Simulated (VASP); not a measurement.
# Y2Be2Pb (P4/mmm) in VASP: a series of runs, part 2 of 3

VASP 6.6.1. The steps go on from the part before.

**4. Relaxation of cell and atoms, PBE**

INCAR reads:

```
ALGO = Normal
EDIFF = 1E-6
EDIFFG = -0.04
ENCUT = 600
GGA = PE
IBRION = 2
ISIF = 3
ISMEAR = 0
LASPH = True
LCHARG = False
LREAL = False
LWAVE = False
NELM = 60
NSW = 90
PREC = Accurate
SIGMA = 0.1
```

KPOINTS reads:

```
k-points
0
Gamma
  4 4 4
```

POSCAR reads:

```
Y2Be2Pb
1.0
    4.2193275000      0.0000000000      0.0000000000
    0.0000000000      4.2193275000      0.0000000000
    0.0000000000      0.0000000000      5.7233935300
Y Be Pb
2 2 1
Direct
    0.0000000000      0.5000000000      0.5000000000
    0.5000000000      0.0000000000      0.5000000000
    0.5000000000      0.5000000000      0.2399999900
    0.5000000000      0.5000000000      0.7600000100
    0.0000000000      0.0000000000      0.0000000000
```

Potentials or basis: VASP PAW PBE potentials, release 64 (Y_sv, Be, Pb_d).

Command:

```bash
cat potpaw_PBE.64/Y_sv/POTCAR potpaw_PBE.64/Be/POTCAR potpaw_PBE.64/Pb_d/POTCAR > POTCAR
mpirun -np 1 vasp_std > vasp.out
```

OUTCAR:

```text
EDIFF = 1E-6
   EDIFFG = -0.04
   ENCUT = 600
   GGA = PE
   IBRION = 2
   ISIF = 3
   ISMEAR = 0
   LASPH = True
   LREAL = False
   NELM = 60
   NSW = 90
   PREC = Accurate

 ion  position               nearest neighbor table
   1  0.000  0.500  0.500-   3 2.58   4 2.58   3 2.58   4 2.58   2 2.98   2 2.98   2 2.98   2 2.98
                             5 3.56   5 3.56   5 3.56   5 3.56
   2  0.500  0.000  0.500-   3 2.58   4 2.58   3 2.58   4 2.58   1 2.98   1 2.98   1 2.98   1 2.98
                             5 3.56   5 3.56   5 3.56   5 3.56
   3  0.500  0.500  0.240-   1 2.58   2 2.58   2 2.58   1 2.58
   4  0.500  0.500  0.760-   1 2.58   2 2.58   2 2.58   1 2.58
   5  0.000  0.000  0.000-   1 3.56   2 3.56   1 3.56   2 3.56   1 3.56   1 3.56   2 3.56   2 3.56

  LATTYP: Found a simple tetragonal cell.
 ALAT       =     4.2193275000
 C/A-ratio  =     1.3564705584

  Lattice vectors:

 A1 = (   4.2193275000,   0.0000000000,   0.0000000000)
 A2 = (   0.0000000000,   4.2193275000,   0.0000000000)
 A3 = (   0.0000000000,   0.0000000000,   5.7233935300)

Analysis of symmetry for initial positions (statically):
=====================================================================
 Subroutine PRICEL returns:
 Original cell was already a primitive cell.

 Routine SETGRP: Setting up the symmetry group for a
 simple tetragonal supercell.
[... 163 lines left out ...]
  ---------------------------------------------------
  ext. energy  EPLUGINS =         0.00000000
  ---------------------------------------------------
  free energy    TOTEN  =       -20.38145144 eV

  energy without entropy =      -20.35273257  energy(sigma->0) =      -20.36709200

------------------------ aborting loop because EDIFF is reached ----------------------------------------

  FORCE on cell =-STRESS in cart. coord.  units (eV):
  Direction    XX          YY          ZZ          XY          YZ          ZX
  --------------------------------------------------------------------------------------
  -------------------------------------------------------------------------------------
  Total        8.3662969      8.3662969      1.4164600      0.0000000     -0.0000000      0.0000000
  in kB      131.5539135    131.5539135     22.2727999      0.0000000     -0.0000000      0.0000000
  external PRESSURE =      95.1268756 kB  Pullay stress =       0.0000000 kB
[... 1087 lines left out ...]
     23       6.5195      0.00000
     24       7.0502      0.00000

[... ionic steps 4 to 32 ...]

--------------------------------------- Ionic step       33  -------------------------------------------

 number of electron      40.0000007 magnetization

------------------------ aborting loop because EDIFF is reached ----------------------------------------
[... 73 lines left out ...]
--------------------------------------- Ionic step       35  -------------------------------------------

 number of electron      40.0000007 magnetization

 Free energy of the ion-electron system (eV)
  ---------------------------------------------------
  ext. energy  EPLUGINS =         0.00000000
  ---------------------------------------------------
  free energy    TOTEN  =       -23.49686045 eV

  energy without entropy =      -23.47797131  energy(sigma->0) =      -23.48741588

 E-fermi :   4.4934     XC(G=0):  -9.7376

 val. band max:        4.4742688641   @ k =   0.2500   0.0000   0.0000
 cond. band min:       4.4977654868   @ k =   0.0000   0.0000   0.2500
 fundamental gap:      0.0234966227
 Fermi energy:         4.4934233033
[... 516 lines left out ...]
  FREE ENERGIE OF THE ION-ELECTRON SYSTEM (eV)
  ---------------------------------------------------
  free  energy   TOTEN  =       -23.4968604460 eV

  energy  without entropy=      -23.4779713129  energy(sigma->0) =      -23.48741588

 reached required accuracy - stopping structural energy minimisation
```

It took 28 min on 1 thread of Intel Xeon Platinum 8259CL at 2.50GHz (Skylake/Cascade Lake), shared host; peak memory 0.29 GiB.

What came out:

```yaml
Free_energy: -23.4969 eV
Relaxed_volume: 22.85 Å³/atom
Relaxed_cell: a = 5.386 Å, b = 5.386 Å, c = 3.939 Å, α = 90.00°, β = 90.00°, γ = 90.00°
Space_group_after_relaxing_to_0.1_Å: P4/mmm (No. 123)
Energy_gained_by_relaxing: 623.1 meV/atom
Ionic_steps: 35
Pressure_after_relaxing: 0.0 GPa
Largest_force_after_relaxing: 0.011 eV/Å
Band_gap_on_the_k_mesh: zero (bands 20 and 21 overlap by 1.69 eV)
```

Forces on the atoms (eV/Å):
```
Y    0.000  0.000  0.000
Y    0.000  0.000  0.000
Be   0.000  0.000 -0.011
Be   0.000  0.000  0.011
Pb   0.000  0.000  0.000
```

Stress tensor (GPa, compression positive):
```
-0.07  0.00  0.00
 0.00 -0.07  0.00
 0.00  0.00  0.06
```

The path:
```csv
step,energy change (eV),largest force (eV/Å),pressure (GPa),volume (Å³)
1,0.0000,2.5528,9.51,101.89
2,-1.1106,1.0785,-1.03,120.63
3,-1.1608,0.8559,-2.73,126.17
4,-1.5135,0.6478,-1.91,121.33
5,-0.8556,7.1968,6.56,105.74
6,-1.6333,0.5077,-1.37,118.69
7,-1.8373,1.3897,1.10,112.35
8,-1.8370,0.6128,0.13,114.19
9,-1.8458,0.9034,0.51,113.43
10,-2.0342,1.6593,1.00,112.40
11,-2.1958,3.5517,2.82,109.32
12,-0.5915,7.1719,13.23,97.92
13,-2.0024,4.7597,3.42,108.72
14,-1.8838,6.9619,7.22,104.11
15,-1.9861,6.0607,5.00,106.53
16,-1.9566,6.5039,6.02,105.47
17,-1.9728,6.4862,6.04,105.46
18,-2.0175,6.4137,6.07,105.43
19,-2.0790,6.2294,6.13,105.33
20,-2.0533,5.7150,6.35,104.96
21,-2.0882,6.0251,6.19,105.18
22,-2.1443,5.7808,6.02,105.33
23,-2.2998,5.0909,5.52,105.80
24,-2.5597,3.8959,4.63,106.73
25,-2.9084,1.9524,3.09,108.61
26,-3.0705,1.0084,1.23,112.39
27,-3.0850,0.5066,1.50,111.64
28,-3.0855,0.4088,1.55,111.50
29,-3.0928,0.3440,1.30,111.91
30,-3.1081,0.1603,0.61,113.15
31,-3.1115,0.1627,-0.70,115.65
32,-3.1143,0.0407,-0.19,114.64
33,-3.1143,0.0327,-0.16,114.58
34,-3.1147,0.0218,-0.12,114.50
35,-3.1154,0.0108,-0.03,114.27
```

Final structure:
```
CELL_PARAMETERS angstrom
5.38632 0.00000 0.00000
0.00000 5.38632 0.00000
0.00000 0.00000 3.93875
ATOMIC_POSITIONS crystal
Y 0.00000 0.50000 0.50000
Y 0.50000 0.00000 0.50000
Be 0.50000 0.50000 0.25267
Be 0.50000 0.50000 0.74733
Pb 0.00000 0.00000 0.00000
```

Levels at points of the mesh, in eV from the Fermi level:
```
           k point  band 16  band 17  band 18  band 19  band 20  band 21  band 22  band 23  band 24
(0.00, 0.00, 0.00)    -1.78    -1.78    -1.39    -0.18    -0.13     1.29     1.57     1.59     1.59
(0.50, 0.00, 0.00)    -2.16    -2.02    -1.29    -1.24    -0.18     0.35     0.58     1.26     1.77
(0.50, 0.50, 0.00)    -4.04    -4.04    -0.48    -0.48    -0.20    -0.07     0.53     0.53     0.99
(0.00, 0.00, 0.50)    -3.26    -2.75    -2.29    -2.29     0.22     0.67     0.67     1.46     1.46
(0.50, 0.00, 0.50)    -3.88    -3.18    -1.53    -0.69    -0.31     0.24     0.64     1.16     1.24
(0.50, 0.50, 0.50)    -3.00    -2.14    -1.49    -1.49    -1.47    -1.47     1.44     1.44     2.23
```

Caveat: the k points lie up to 0.40 Å⁻¹ apart in the final cell, too coarse for converged energies and pressures of a metal; a cell axis changed by over 15 % at a fixed basis, so the end point is rough; spin-orbit coupling is left out, which moves the levels of the heavy elements.

**5. Single point, PBE**

This run uses another cell than the first one, of 22.76 Å³/atom.

INCAR reads:

```
SYSTEM = Y2Be2Pb
ALGO = Fast ; EDIFF = 1E-6
ENCUT = 520 ; GGA = PE
ISIF = 2 ; ISMEAR = 0
LASPH = .True. ; LCHARG = .True.
LELF = .True. ; LREAL = .False.
LVHAR = .True. ; LWAVE = .False.
NBANDS = 28 ; NELM = 80
PREC = Accurate ; SIGMA = 0.1
```

KPOINTS reads:

```
k-points
0
Gamma
  8 8 10
  0 0 0
```

POSCAR reads:

```
Y2Be2Pb
1.0
    5.3499449965      0.0000000000      0.0000000000
    0.0000000000      5.3499449965      0.0000000000
    0.0000000000      0.0000000000      3.9759620866
Y Be Pb
2 2 1
Direct
    0.0000000000      0.5000000000      0.5000000000
    0.5000000000      0.0000000000      0.5000000000
    0.5000000000      0.5000000000      0.2526453006
    0.5000000000      0.5000000000      0.7473546994
    0.0000000000      0.0000000000      0.0000000000
```

Potentials or basis: VASP PAW PBE potentials, release 64 (Y_sv, Be, Pb_d).

Command:

```bash
cat potpaw_PBE.64/Y_sv/POTCAR potpaw_PBE.64/Be/POTCAR potpaw_PBE.64/Pb_d/POTCAR > POTCAR
mpirun -np 1 vasp_std > vasp.out
```

OUTCAR:

```text
SYSTEM = Y2Be2Pb
   EDIFF = 1E-6
   ENCUT = 520
   GGA = PE
   ISIF = 2
   ISMEAR = 0
   LASPH = .True.
   LREAL = .False.
   NELM = 80
   PREC = Accurate

 ion  position               nearest neighbor table
   1  0.000  0.500  0.500-   3 2.85   4 2.85   3 2.85   4 2.85   5 3.33   5 3.33   5 3.33   5 3.33
                             2 3.78   2 3.78   2 3.78   2 3.78
   2  0.500  0.000  0.500-   3 2.85   4 2.85   3 2.85   4 2.85   5 3.33   5 3.33   5 3.33   5 3.33
                             1 3.78   1 3.78   1 3.78   1 3.78
   3  0.500  0.500  0.253-   4 1.97   4 2.01   1 2.85   2 2.85   2 2.85   1 2.85
   4  0.500  0.500  0.747-   3 1.97   3 2.01   2 2.85   1 2.85   2 2.85   1 2.85
   5  0.000  0.000  0.000-   1 3.33   2 3.33   1 3.33   2 3.33   1 3.33   1 3.33   2 3.33   2 3.33

  LATTYP: Found a simple tetragonal cell.
 ALAT       =     5.3499449965
 C/A-ratio  =     0.7431781241

  Lattice vectors:

 A1 = (   5.3499449965,   0.0000000000,   0.0000000000)
 A2 = (   0.0000000000,   5.3499449965,   0.0000000000)
 A3 = (   0.0000000000,   0.0000000000,   3.9759620866)

Analysis of symmetry for initial positions (statically):
=====================================================================
 Subroutine PRICEL returns:
 Original cell was already a primitive cell.

 Routine SETGRP: Setting up the symmetry group for a
 simple tetragonal supercell.

 Subroutine GETGRP returns: Found 16 space group operations
 (whereof 16 operations were pure point group operations)
 out of a pool of 16 trial point group operations.

The static configuration has the point symmetry D_4h.

Analysis of symmetry for dynamics (positions and initial velocities):
=====================================================================
 Subroutine PRICEL returns:
 Original cell was already a primitive cell.

 Routine SETGRP: Setting up the symmetry group for a
 simple tetragonal supercell.

 Subroutine GETGRP returns: Found 16 space group operations
 (whereof 16 operations were pure point group operations)
 out of a pool of 16 trial point group operations.

The dynamic configuration has the point symmetry D_4h.

 Subroutine INISYM returns: Found 16 space group operations
 (whereof 16 operations are pure point group operations),
 and found     1 'primitive' translations

----------------------------------------------------------------------------------------

                                     Primitive cell

  volume of cell :     113.7996

  direct lattice vectors                    reciprocal lattice vectors
     5.349944996  0.000000000  0.000000000     0.186917810  0.000000000  0.000000000
     0.000000000  5.349944996  0.000000000     0.000000000  0.186917810  0.000000000
     0.000000000  0.000000000  3.975962087     0.000000000  0.000000000  0.251511453

  length of vectors
     5.349944996  5.349944996  3.975962087     0.186917810  0.186917810  0.251511453

  position of ions in fractional coordinates (direct lattice)
     0.000000000  0.500000000  0.500000000
     0.500000000  0.000000000  0.500000000
     0.500000000  0.500000000  0.252645301
     0.500000000  0.500000000  0.747354699
     0.000000000  0.000000000  0.000000000

  ion indices of the primitive-cell ions
   primitive index   ion index
[... 34 lines left out ...]
  0.000000  0.000000  0.000000      1.000000
  0.125000  0.000000  0.000000      4.000000
  0.250000  0.000000  0.000000      4.000000
  0.375000  0.000000  0.000000      4.000000
  0.500000  0.000000  0.000000      2.000000
  0.125000  0.125000  0.000000      4.000000
[... 16 lines left out ...]
  0.375000  0.125000  0.100000     16.000000
  0.500000  0.125000  0.100000      8.000000
 [... further k-points ...]
   k-points           NKPTS =     90   k-points in BZ     NKDIM =     90   number of bands    NBANDS=     28
   number of dos      NEDOS =    301   number of ions     NIONS =      5
   total plane-waves  NPLWV =  48000
   dimension x,y,z NGX =    40 NGY =   40 NGZ =   30
   dimension x,y,z NGXF=    80 NGYF=   80 NGZF=   60
   ions per type =               2   2   1
   NGX,Y,Z   is equivalent  to a cutoff of  12.43, 12.43, 12.54 a.u.
   NGXF,Y,Z  is equivalent  to a cutoff of  24.86, 24.86, 25.09 a.u.
 SYSTEM =  Y2Be2Pb
   PREC   = accura    normal or accurate (medium, high low for compatibility)
   ISTART =      0    job   : 0-new  1-cont  2-samecut
   ICHARG =      2    charge: 1-file 2-atom 10-const
   ISPIN  =      1    spin polarized calculation?
   LNONCOLLINEAR =      F non collinear calculations
   LSORBIT =      F    spin-orbit coupling
   LASPH  =      T    aspherical Exc in radial PAW
   ENCUT  =  520.0 eV  38.22 Ry    6.18 a.u.   9.95  9.95  7.39*2*pi/ulx,y,z
   NELM   =     80;   NELMIN=  2; NELMDL= -5     # of ELM steps
   EDIFF  = 0.1E-05   stopping-criterion for ELM
   LREAL  =      F    real-space projection
   EDIFFG = 0.1E-04   stopping-criterion for IOM
   NSW    =      0    number of steps for IOM
   IBRION =     -1    ionic relax: 0-MD 1-quasi-New 2-CG
   NFREE  =      0    steps in history (QN), initial steepest desc. (CG)
   ISIF   =      2    stress and relaxation
   ISYM   =      2    0-nonsym 1-usesym 2-fastsym
   POTIM  = 0.5000    time-step for ionic-motion
   TEBEG  =    0.0;   TEEND  =   0.0 temperature during run
   PSTRESS=    0.0 pullay stress
   NELECT =      40.0000    total number of electrons
   NUPDOWN=      -1.0000    fix difference up-down
   EMIN   =  10.00;   EMAX   =-10.00  energy-range for DOS
   EFERMI =   0.00;   METHOD = LEGACY
   ISMEAR =     0;   SIGMA  =   0.10  broadening in eV -4-tet -1-fermi 0-gaus
   EFERMI_NEDOS =   21; number of points for ismear=-14 and -15
   IALGO  =     68    algorithm
   IMIX   =      4    mixing-type and parameters
     AMIX     =   0.40;   BMIX     =  1.00
     AMIX_MAG =   1.60;   BMIX_MAG =  1.00
  volume/ion in A,a.u.               =      22.76       153.59
  Fermi-wavevector in a.u.,A,eV,Ry     =   1.155353  2.183300 18.161595  1.334840
  Thomas-Fermi vector in A             =   2.291982
   LORBIT       =      0    0 simple, 1 ext, 2 COOP (PROOUT), +10 PAW based schemes
   GGA     = PE    functional components
   LHFCALC =     F    Hartree Fock is set to
   AEXX    =    0.0000 exact exchange contribution
   IVDW    =     0    specifies the selected vdW correction
   LEPSILON=     F    determine dielectric tensor
   LRPA    =     F    only Hartree local field effects (RPA)
 non-spin polarized calculation
 RMM-DIIS sequential band-by-band and
 Gauss-broadening in eV      SIGMA  =   0.10
  energy-cutoff  :      520.00
  volume of cell :      113.80
 maximum number of plane-waves:      3088
 NGX is ok and might be reduce to    40

 number of electron      40.0000011 magnetization

 Free energy of the ion-electron system (eV)
  ---------------------------------------------------
  ext. energy  EPLUGINS =         0.00000000
  ---------------------------------------------------
  free energy    TOTEN  =       -23.46693498 eV

  energy without entropy =      -23.45088180  energy(sigma->0) =      -23.45890839

 E-fermi :   4.4512     XC(G=0):  -9.7521

 val. band max:        4.4413457768   @ k =   0.2500   0.2500   0.3000
 cond. band min:       4.4559288946   @ k =   0.3750   0.1250   0.0000
 fundamental gap:      0.0145831178
 Fermi energy:         4.4512369046

 k-point     1 :       0.0000    0.0000    0.0000
  band No.  band energies     occupation
      1     -38.4457      2.00000
      2     -38.4234      2.00000
      3     -18.4971      2.00000
      4     -18.4971      2.00000
      5     -18.4817      2.00000
      6     -18.4460      2.00000
[... 733 lines left out ...]
     27       7.6180      0.00000
     28       8.3780      0.00000

 [... further k-points ...]

------------------------ aborting loop because EDIFF is reached ----------------------------------------

  FORCE on cell =-STRESS in cart. coord.  units (eV):
  Direction    XX          YY          ZZ          XY          YZ          ZX
  --------------------------------------------------------------------------------------
  -------------------------------------------------------------------------------------
  Total       -0.0386065     -0.0386065      0.0039689      0.0000000      0.0000000      0.0000000
  in kB       -0.5435385     -0.5435385      0.0558776      0.0000000      0.0000000      0.0000000
  external PRESSURE =      -0.3437331 kB  Pullay stress =       0.0000000 kB

 VOLUME and BASIS-vectors are now :
 -----------------------------------------------------------------------------
  energy-cutoff  :      520.00
  volume of cell :      113.80
      direct lattice vectors                 reciprocal lattice vectors
     5.349944996  0.000000000  0.000000000     0.186917810  0.000000000  0.000000000
     0.000000000  5.349944996  0.000000000     0.000000000  0.186917810  0.000000000
     0.000000000  0.000000000  3.975962087     0.000000000  0.000000000  0.251511453

 POSITION                                       TOTAL-FORCE (eV/Angst)
 -----------------------------------------------------------------------------------
      0.00000      2.67497      1.98798         0.000000      0.000000      0.000000
      2.67497      0.00000      1.98798         0.000000      0.000000      0.000000
      2.67497      2.67497      1.00451         0.000000      0.000000     -0.007015
      2.67497      2.67497      2.97145         0.000000     -0.000000      0.007015
      0.00000      0.00000      0.00000         0.000000      0.000000      0.000000
 -----------------------------------------------------------------------------------
    total drift:                               -0.000000      0.000000     -0.000000

  FREE ENERGIE OF THE ION-ELECTRON SYSTEM (eV)
  ---------------------------------------------------
  free  energy   TOTEN  =       -23.4669349813 eV

  energy  without entropy=      -23.4508817963  energy(sigma->0) =      -23.45890839
```

OSZICAR:

```text
N       E                     dE             d eps       ncg     rms          rms(c)
DAV:   1     0.301849172640E+03    0.30185E+03   -0.18877E+04  5040   0.141E+03
DAV:   2     0.359381436260E-01   -0.30181E+03   -0.29287E+03  5176   0.375E+02
DAV:   3    -0.249134898242E+02   -0.24949E+02   -0.24372E+02  8156   0.100E+02
[... 27 lines left out ...]
RMM:  31    -0.234669301476E+02   -0.23015E-05   -0.25319E-05  4771   0.915E-03    0.119E-03
RMM:  32    -0.234669318502E+02   -0.17026E-05   -0.18688E-05  4594   0.789E-03    0.176E-03
RMM:  33    -0.234669332104E+02   -0.13602E-05   -0.14691E-05  4658   0.708E-03    0.159E-03
RMM:  34    -0.234669341908E+02   -0.98037E-06   -0.11086E-05  4460   0.636E-03    0.238E-03
RMM:  35    -0.234669349813E+02   -0.79050E-06   -0.88049E-06  4319   0.571E-03
   1 F= -.23466935E+02 E0= -.23458908E+02  d E =-.160532E-01
```

It took 15 min on 1 thread of Intel Xeon Platinum 8259CL at 2.50GHz (Skylake/Cascade Lake), shared host; peak memory 0.46 GiB.

What came out:

```yaml
Free_energy: -23.4669 eV
Pressure: 0.0 GPa
Largest_force: 0.007 eV/Å
Band_gap_on_the_k_mesh: zero (bands 20 and 21 overlap by 1.96 eV)
```

Forces in eV/Å, atoms in the order of the input:
```
Y    0.000  0.000  0.000
Y    0.000  0.000  0.000
Be   0.000  0.000 -0.007
Be   0.000  0.000  0.007
Pb   0.000  0.000  0.000
```

Caveat: spin-orbit coupling is left out, which moves the levels of the heavy elements.

[end of part 2 of 3]

The gap in the log of VASP goes by the Fermi energy; the results here count the filled bands.